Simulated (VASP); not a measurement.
# Pb: single point with PBEsol

Crystal: Pb.

```
CELL_PARAMETERS angstrom
4.18000 0.00000 0.00000
0.00000 4.18000 0.00000
0.00000 0.00000 7.59000
ATOMIC_POSITIONS crystal
Pb 0.00000 0.50000 0.19500
Pb 0.50000 0.00000 0.80500
```

| Item | Value |
| --- | --- |
| Program | VASP 6.6.1 |
| Task | single point |
| Functional | PBEsol |
| Potentials or basis | VASP PAW PBE potentials, release 64 (Pb_d) |
| Cutoff | 500 eV |
| k mesh | 6 × 6 × 4 |
| Occupations | methfessel-paxton, width 0.1 eV |
| Spin | no spin polarisation |

```json
{"Pressure": "-5.6 GPa", "Largest force": "0.881 eV/Å", "Band gap on the k mesh": "zero (bands 14 and 15 overlap by 2.31 eV)"}
```

Forces on the atoms (eV/Å):
```
Pb   0.000  0.000 -0.881
Pb   0.000  0.000  0.881
```

Stress tensor (GPa, compression positive):
```
-5.99  0.00  0.00
 0.00 -5.99  0.00
 0.00  0.00 -4.90
```

Levels at points of the mesh, in eV from the Fermi level:
```
           k point  band 10  band 11  band 12  band 13  band 14  band 15  band 16  band 17  band 18  band 19
(0.00, 0.00, 0.00)   -17.31    -9.20    -8.23    -1.61     1.62     1.62     1.92     3.01     3.01     3.78
(0.50, 0.00, 0.00)   -17.32    -8.24    -8.24    -1.59    -1.59     0.52     0.52     2.86     2.86     6.24
(0.50, 0.50, 0.00)   -17.30    -7.73    -7.73    -1.38    -1.38     0.29     0.29     0.96     0.96     3.92
(0.00, 0.00, 0.50)   -17.31    -9.13    -8.35    -0.67     0.11     1.73     1.73     2.79     2.79     5.01
(0.50, 0.00, 0.50)   -17.32    -8.23    -8.23    -1.87    -1.87     1.43     1.43     2.87     2.87     4.40
(0.50, 0.50, 0.50)   -17.30    -7.73    -7.73    -1.24    -1.24    -0.04    -0.04     0.77     0.77     5.06
```

Wall time 46 s on 1 thread of Intel Xeon 8481C, with other jobs on the host, peak memory 0.23 GiB.

Caveat: the cell stands under tension; the PAW data sets were made with another functional, which shifts forces and pressure a little; spin-orbit coupling is left out, which moves the levels of the heavy elements.
